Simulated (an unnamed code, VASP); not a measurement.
**One calculation of Cu, two programs**

Contents of POSCAR:

```
Cu
1.0
    2.5340966698      0.0000000000      0.0000000000
   -1.2670483349      2.1945920917      0.0000000000
    0.0000000000      0.0000000000      4.1125710000
Cu
2
Direct
    0.6666666667      0.3333333333      0.7500000000
    0.3333333333      0.6666666667      0.2500000000
```

Contents of INCAR.step1:

```
PREC = Accurate
ENCUT = 520
EDIFF = 1E-5
ISMEAR = -1
SIGMA = 0.05
LREAL = False
LASPH = True
NELM = 60
ALGO = Normal
ISIF = 2
LWAVE = True
LCHARG = False
NBANDS = 18
GGA = PE
```

INCAR.step2

```
PREC = Accurate
ENCUT = 520
EDIFF = 1E-6
ISMEAR = -1
SIGMA = 0.05
LREAL = False
LASPH = True
NELM = 60
ALGO = Normal
ISIF = 2
LWAVE = False
LCHARG = False
GGA = PE
LHFCALC = True
HFSCREEN = 0.2079
PRECFOCK = Normal
NBANDS = 18
ISTART = 1
```

File KPOINTS:

```
regular mesh
0
Gamma
  6 6 4
```

File input:

```
crystal:
  lattice:
    - [2.5340966698, 0.0, 0.0]
    - [-1.2670483349, 2.1945920917, 0.0]
    - [0.0, 0.0, 4.112571]
  atoms:
    - { symbol: Cu, position: [0.6666666667, 0.3333333333, 0.75] }
    - { symbol: Cu, position: [0.3333333333, 0.6666666667, 0.25] }
hamiltonian:
  xc: hse06
  pseudopotentials: { kind: paw }
kpoints:
  mp_grid: { grid: [6, 6, 4] }
  band_path:
    path:
      - [[0.0, 0.0, 0.0], [0.5, 0.0, 0.0], [0.3333333333, 0.3333333333, 0.0], [0.0, 0.0, 0.0], [0.0, 0.0, 0.5], [0.5, 0.0, 0.5], [0.3333333333, 0.3333333333, 0.5], [0.0, 0.0, 0.5]]
      - [[0.5, 0.0, 0.5], [0.5, 0.0, 0.0]]
      - [[0.3333333333, 0.3333333333, 0.0], [0.3333333333, 0.3333333333, 0.5]]
    npoints: 4
scf:
  occupations: { method: fermi_dirac, width: 0.05 }
  n_extra_bands: 6
output:
  forces: true
  stress: true
  eigenvalues: true
  fatbands: false
```

Alike in both runs: functional HSE06; k mesh 6 × 6 × 4; occupations fermi-dirac, width 0.05 eV; no spin polarisation.

```csv
,VASP,unnamed code
version,VASP 6.6.1,unnamed code
potentials or method,"VASP PAW PBE potentials, release 64 (Cu)",unnamed-code PAW
plane-wave cutoff (eV),520,420
valence electrons in the cell,22,38
task,single point,band structure
```

|  | VASP | unnamed code | unnamed code less VASP |
| --- | --- | --- | --- |
| gap on the k mesh at the Fermi level (eV) | none | none | - |
| pressure (GPa) | 8.5 | 8.1 | -0.31 |
| traceless stress, the component that is largest in VASP (GPa) | -1.83 | -1.84 | -0.006 |

A gap of «none» marks a metal or a gap that the smearing closes. The functional is the same, so the differences come from potentials, cutoffs and numerics. VASP's potentials hold 22 valence electrons a cell and the unnamed code's 38, so a difference there can come from the potentials and not from the codes.

The k mesh is coarse, so the values compare programs but aren't converged.

Time and hardware:

|  | VASP | unnamed code |
| --- | --- | --- |
| wall time | not given | 27 s |
| run on | 1 core | 2 threads |
| processor | Intel Xeon Platinum 8259CL (Skylake/Cascade Lake) | AMD EPYC 7R13 (Zen 3) |
| GPUs | none | 1 NVIDIA H100 GPU |
| launch command | `mpirun -np 1 vasp_std > vasp.out` | not recorded |

Each run was timed once on a host shared with other jobs, which can slow it. A run may also have computed things that aren't shown. The unnamed code was a development build. These times show the scale of the cost.
